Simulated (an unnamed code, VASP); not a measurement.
# CaSi2N3 in VASP and in the unnamed code

File INCAR:

```
ALGO = Normal
EDIFF = 1E-6
EDIFFG = -0.04
ENCUT = 600
GGA = PE
IBRION = 2
ISIF = 3
ISMEAR = 0
LASPH = True
LCHARG = False
LREAL = False
LWAVE = False
NELM = 80
NSW = 90
PREC = Accurate
SIGMA = 0.1
```

The input KPOINTS:

```
k-points
0
Gamma
  6 6 6
```

Contents of POSCAR:

```
CaSi2N3
1.0
    5.4403391200      0.0000000000      0.0000000000
   -2.7201695600      4.7114718800      0.0000000000
    0.0000000000      0.0000000000      3.1894089600
Ca Si N
1 2 3
Direct
    0.0000000000      0.0000000000      0.5000000000
    0.6666666700      0.3333333300      0.5000000000
    0.3333333300      0.6666666700      0.5000000000
    0.0000000000      0.5000000000      0.0000000000
    0.5000000000      0.5000000000      0.0000000000
    0.5000000000      0.0000000000      0.0000000000
```

Input for the unnamed code:

```yaml
crystal:
  lattice:
    - [5.44033912, 0.0, 0.0]
    - [-2.72016956, 4.71147188, 0.0]
    - [0.0, 0.0, 3.18940896]
  atoms:
    - { symbol: Ca, position: [0.0, 0.0, 0.5] }
    - { symbol: Si, position: [0.66666667, 0.33333333, 0.5] }
    - { symbol: Si, position: [0.33333333, 0.66666667, 0.5] }
    - { symbol: "N", position: [0.0, 0.5, 0.0] }
    - { symbol: "N", position: [0.5, 0.5, 0.0] }
    - { symbol: "N", position: [0.5, 0.0, 0.0] }
basis:
  ecutwfc: 420
kpoints:
  mp_grid: { grid: [6, 6, 6] }
hamiltonian:
  xc: pbe
scf:
  occupations: { method: gaussian, width: 0.1 }
  lower_state_search: "off"
output:
  forces: true
  stress: true
  eigenvalues: true
relax:
  adjacent_minimum: "off"
  f_tol: 0.04
  max_steps: 70
  cell: { stress_tol: 0.4 }
```

Change from the starting cell: species swapped into the DyB2Rh3 type (P6/mmm, No. 191).

Alike in both runs: task relaxation of cell and atoms; functional PBE; k mesh 6 × 6 × 6; occupations gaussian, width 0.1 eV; no spin polarisation.

```csv
,VASP,unnamed code
version,VASP 6.6.1,unnamed code
potentials or method,"VASP PAW PBE potentials, release 64 (Ca_sv, Si, N)","scalar-relativistic, plane waves, PAW"
plane-wave cutoff (eV),600,420
valence electrons in the cell,33,33
```

|  | VASP | unnamed code | unnamed code less VASP |
| --- | --- | --- | --- |
| gap on the k mesh at the Fermi level, each at its own relaxed structure (eV) | none | none | - |
| relaxed volume (Å³/atom) | 10.18 | 10.19 | +0.004 |
| relaxed length of the cell vector where the two differ most in proportion (Å) | 5.204 | 5.205 | +0.0011 |

A gap of «none» marks a metal or a gap that the smearing closes.

Noted on VASP's run: the volume moved by over 15 %.

Run times:

|  | VASP | unnamed code |
| --- | --- | --- |
| wall time | not given | 30 s |
| run on | 1 core | 1 thread |
| processor | virtual AMD Turin | Arm Neoverse V1 |
| launch command | `mpirun -np 1 vasp_std > vasp.out` | `dft run input.yaml --threads 1 --pin off --max-ram 2560MiB --backend cpu --events-out ev --progress --plain --runs-dir out` |

Each time is that of a single run on a host shared with other jobs, which can slow it. The unnamed code's time covers its whole relaxation, of 8 steps. The unnamed code was a development build. These times show the scale of the cost.
